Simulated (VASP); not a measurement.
# GaP in VASP: notebook, part 2 of 2

VASP 6.6.1. The steps go on from the part before.

**4. Single point, PBE+D3(BJ)**

INCAR

```
ALGO = Normal
DIPOL = 0.5 0.5 0.359
EDIFF = 1E-6
ENCUT = 400
GGA = PE
GGA_COMPAT = False
IDIPOL = 3
ISIF = 2
ISMEAR = 0
IVDW = 12
LASPH = True
LCHARG = False
LDIPOL = True
LREAL = False
LWAVE = False
NBANDS = 26
NELM = 120
NELMDL = -8
PREC = Accurate
SIGMA = 0.05
```

KPOINTS

```
k-points
0
Gamma
  9 9 1
```

POSCAR

```
GaP
1.0
    3.8810979877      0.0000000000      0.0000000000
   -1.9405489939      3.3611294519      0.0000000000
    0.0000000000      0.0000000000     18.2908083458
Ga P
2 2
Direct
    0.3333333333      0.6666666667      0.2676428554
    1.3333333333     -0.3333333333      0.4729593237
    0.6666666667      0.3333333333      0.2460252119
    1.0000000000      0.0000000000      0.4513416803
```

Potentials or basis: VASP PAW PBE potentials, release 64 (Ga_d, P).

Command:

```
> cat potpaw_PBE.64/Ga_d/POTCAR potpaw_PBE.64/P/POTCAR > POTCAR
> mpirun -np 1 vasp_std > vasp.out
```

OUTCAR:

```text
EDIFF = 1E-6
   ENCUT = 400
   GGA = PE
   ISIF = 2
   ISMEAR = 0
   IVDW = 12
   LASPH = True
   LREAL = False
   NELM = 120
   NELMDL = -8
   PREC = Accurate
 IVDW          = 12

 ion  position               nearest neighbor table
   1  0.333  0.667  0.268-   3 2.28   3 2.28   3 2.28
   2  0.333  0.667  0.473-   4 2.28   4 2.28   4 2.28
   3  0.667  0.333  0.246-   1 2.28   1 2.28   1 2.28
   4  0.000  0.000  0.451-   2 2.28   2 2.28   2 2.28

  LATTYP: Found a hexagonal cell.
 ALAT       =     3.8810979877
 C/A-ratio  =     4.7127922057

  Lattice vectors:

 A1 = (   3.8810979877,   0.0000000000,   0.0000000000)
 A2 = (  -1.9405489939,   3.3611294519,   0.0000000000)
 A3 = (   0.0000000000,   0.0000000000,  18.2908083458)

Analysis of symmetry for initial positions (statically):
=====================================================================
 Subroutine PRICEL returns:
 Original cell was already a primitive cell.

 Routine SETGRP: Setting up the symmetry group for a
 hexagonal supercell.

 Subroutine GETGRP returns: Found  6 space group operations
[... 163 lines left out ...]
 fundamental gap:      1.0007308547
 Fermi energy:        -1.5568715786

 k-point     1 :       0.0000    0.0000    0.0000
  band No.  band energies     occupation
      1     -16.9656      2.00000
      2     -16.8333      2.00000
      3     -16.8333      2.00000
      4     -16.7714      2.00000
      5     -16.7714      2.00000
      6     -16.2967      2.00000
[... 337 lines left out ...]
     25       5.2101      0.00000
     26       5.6060      0.00000

------------------------ aborting loop because EDIFF is reached ----------------------------------------

 vacuum level on the upper side and lower side of the slab       (xc-potential included)        -0.704         0.640

 Edisp (eV)   -0.74988

 E8    (eV) :    -0.3294

  FORCE on cell =-STRESS in cart. coord.  units (eV):
  Direction    XX          YY          ZZ          XY          YZ          ZX
  --------------------------------------------------------------------------------------
  -------------------------------------------------------------------------------------
  Total      -0.33204    -0.33204    -0.28531     0.00000     0.00000    -0.00000
  in kB      -2.22958    -2.22958    -1.91580     0.00000     0.00000    -0.00000
  external pressure =       -2.12 kB  Pullay stress =        0.00 kB

 VOLUME and BASIS-vectors are now :
 -----------------------------------------------------------------------------
  energy-cutoff  :      400.00
  volume of cell :      238.60
      direct lattice vectors                 reciprocal lattice vectors
     3.881097988  0.000000000  0.000000000     0.257659045  0.148759519  0.000000000
    -1.940548994  3.361129452  0.000000000     0.000000000  0.297519038  0.000000000
     0.000000000  0.000000000 18.290808346     0.000000000  0.000000000  0.054672269

 POSITION                                       TOTAL-FORCE (eV/Angst)
 -----------------------------------------------------------------------------------
     -0.00000      2.24075      4.89540        -0.000000     -0.000000      0.077030
     -0.00000      2.24075      8.65081         0.000000      0.000000      0.026874
      1.94055      1.12038      4.50000         0.000000     -0.000000     -0.022113
      0.00000      0.00000      8.25540         0.000000     -0.000000     -0.081791
 -----------------------------------------------------------------------------------
    total drift:                               -0.000006      0.000002     -0.000838

  FREE ENERGIE OF THE ION-ELECTRON SYSTEM (eV)
  ---------------------------------------------------
  free  energy   TOTEN  =       -17.2677980012 eV

  energy  without entropy=      -17.2677980012  energy(sigma->0) =      -17.26779800

 vacuum level on the upper side and lower side of the slab         2.531         3.967
```

OSZICAR:

```text
N       E                     dE             d eps       ncg     rms          rms(c)
DAV:   1     0.204130872204E+03    0.20413E+03   -0.14525E+04   688   0.115E+03
DAV:   2     0.594767560035E+01   -0.19818E+03   -0.18988E+03   712   0.273E+02
DAV:   3    -0.164433249677E+02   -0.22391E+02   -0.22251E+02   798   0.986E+01
[... 17 lines left out ...]
DAV:  21    -0.165178772234E+02   -0.60069E-04   -0.22516E-06   612   0.449E-03    0.101E-03
DAV:  22    -0.165179079746E+02   -0.30751E-04   -0.15298E-06   584   0.320E-03    0.963E-04
DAV:  23    -0.165179153139E+02   -0.73393E-05   -0.43552E-07   514   0.202E-03    0.505E-04
DAV:  24    -0.165179174936E+02   -0.21797E-05   -0.14630E-07   526   0.166E-03    0.428E-04
DAV:  25    -0.165179181771E+02   -0.68350E-06   -0.48582E-08   520   0.101E-03
   1 F= -.17267798E+02 E0= -.17267798E+02  d E =-.313975E-14
```

stdout:

```text
POSCAR found type information on POSCAR GaP
 POSCAR found :  2 types and       4 ions
 scaLAPACK will be used
 LDA part: xc-table for (Slater+PW92), standard interpolation
 POSCAR, INCAR and KPOINTS ok, starting setup
 FFT: planning ... GRIDC
 FFT: planning ... GRID_SOFT
 FFT: planning ... GRID
 WAVECAR not read
 entering main loop
```

Run time: 1.8 min. Hardware: 1 thread of Intel Xeon 6975P-C (Granite Rapids), shared host; peak memory 0.31 GiB.

Results:

```yaml
Free_energy: -17.2678 eV
Largest_force: 0.082 eV/Å
Band_gap_on_the_k_mesh: 1.00 eV, direct
Dispersion_energy_per_atom: -0.187 eV
```

Forces in eV/Å, atoms in the order of the input:
```
Ga   0.000  0.000  0.077
Ga   0.000  0.000  0.027
P    0.000  0.000 -0.022
P    0.000  0.000 -0.082
```

**5. Single point, PBE+D3(BJ)**

INCAR: that of step 4 with these lines changed.

```diff
@@ -1,3 +1,3 @@
 ALGO = Normal
-DIPOL = 0.5 0.5 0.359
+DIPOL = 0.5 0.5 0.374
 EDIFF = 1E-6
```

KPOINTS is that of step 4.

POSCAR

```
GaP
1.0
    3.8810979877      0.0000000000      0.0000000000
   -1.9405489939      3.3611294519      0.0000000000
    0.0000000000      0.0000000000     18.2908083458
Ga P
2 2
Direct
    0.3333333333      0.6666666667      0.2676428554
    1.3333333333     -0.3333333333      0.5013889038
    0.6666666667      0.3333333333      0.2460252119
    1.0000000000      0.0000000000      0.4797712604
```

Potentials or basis: VASP PAW PBE potentials, release 64 (Ga_d, P).

Command:

```
> cat potpaw_PBE.64/Ga_d/POTCAR potpaw_PBE.64/P/POTCAR > POTCAR
> mpirun -np 1 vasp_std > vasp.out
```

OUTCAR:

```text
EDIFF = 1E-6
   ENCUT = 400
   GGA = PE
   ISIF = 2
   ISMEAR = 0
   IVDW = 12
   LASPH = True
   LREAL = False
   NELM = 120
   NELMDL = -8
   PREC = Accurate
 IVDW          = 12

 ion  position               nearest neighbor table
   1  0.333  0.667  0.268-   3 2.28   3 2.28   3 2.28
   2  0.333  0.667  0.501-   4 2.28   4 2.28   4 2.28
   3  0.667  0.333  0.246-   1 2.28   1 2.28   1 2.28
   4  0.000  0.000  0.480-   2 2.28   2 2.28   2 2.28

  LATTYP: Found a hexagonal cell.
[... 542 lines left out ...]
  --------------------------------------------------------------------------------------
  -------------------------------------------------------------------------------------
  Total      -0.30786    -0.30786    -0.57980     0.00000     0.00000     0.00000
  in kB      -2.06721    -2.06721    -3.89332     0.00000     0.00000     0.00000
  external pressure =       -2.68 kB  Pullay stress =        0.00 kB

 VOLUME and BASIS-vectors are now :
 -----------------------------------------------------------------------------
  energy-cutoff  :      400.00
  volume of cell :      238.60
      direct lattice vectors                 reciprocal lattice vectors
     3.881097988  0.000000000  0.000000000     0.257659045  0.148759519  0.000000000
    -1.940548994  3.361129452  0.000000000     0.000000000  0.297519038  0.000000000
     0.000000000  0.000000000 18.290808346     0.000000000  0.000000000  0.054672269

 POSITION                                       TOTAL-FORCE (eV/Angst)
 -----------------------------------------------------------------------------------
     -0.00000      2.24075      4.89540        -0.000000      0.000000      0.084821
     -0.00000      2.24075      9.17081         0.000000     -0.000000     -0.024083
      1.94055      1.12038      4.50000        -0.000000     -0.000000      0.028702
      0.00000      0.00000      8.77540        -0.000000     -0.000000     -0.089440
 -----------------------------------------------------------------------------------
    total drift:                               -0.000006      0.000002     -0.000850

  FREE ENERGIE OF THE ION-ELECTRON SYSTEM (eV)
  ---------------------------------------------------
  free  energy   TOTEN  =       -17.2173351616 eV

  energy  without entropy=      -17.2173351616  energy(sigma->0) =      -17.21733516

 vacuum level on the upper side and lower side of the slab         2.462         3.979
```

stdout:

```text
POSCAR found type information on POSCAR GaP
 POSCAR found :  2 types and       4 ions
 scaLAPACK will be used
 LDA part: xc-table for (Slater+PW92), standard interpolation
 POSCAR, INCAR and KPOINTS ok, starting setup
 FFT: planning ... GRIDC
 FFT: planning ... GRID_SOFT
 FFT: planning ... GRID
 WAVECAR not read
 entering main loop
```

Wall time 2 min (1 thread of Intel Xeon 6975P-C (Granite Rapids), shared host); peak memory 0.3 GiB.

Results:

```
Free energy                : -17.2173 eV
Largest force              : 0.089 eV/Å
Band gap on the k mesh     : 1.04 eV, indirect (least direct gap 1.23 eV)
Dispersion energy per atom : -0.171 eV
```

Forces in eV/Å, atoms in the order of the input:
```
Ga   0.000  0.000  0.085
Ga   0.000  0.000 -0.024
P    0.000  0.000  0.029
P    0.000  0.000 -0.089
```
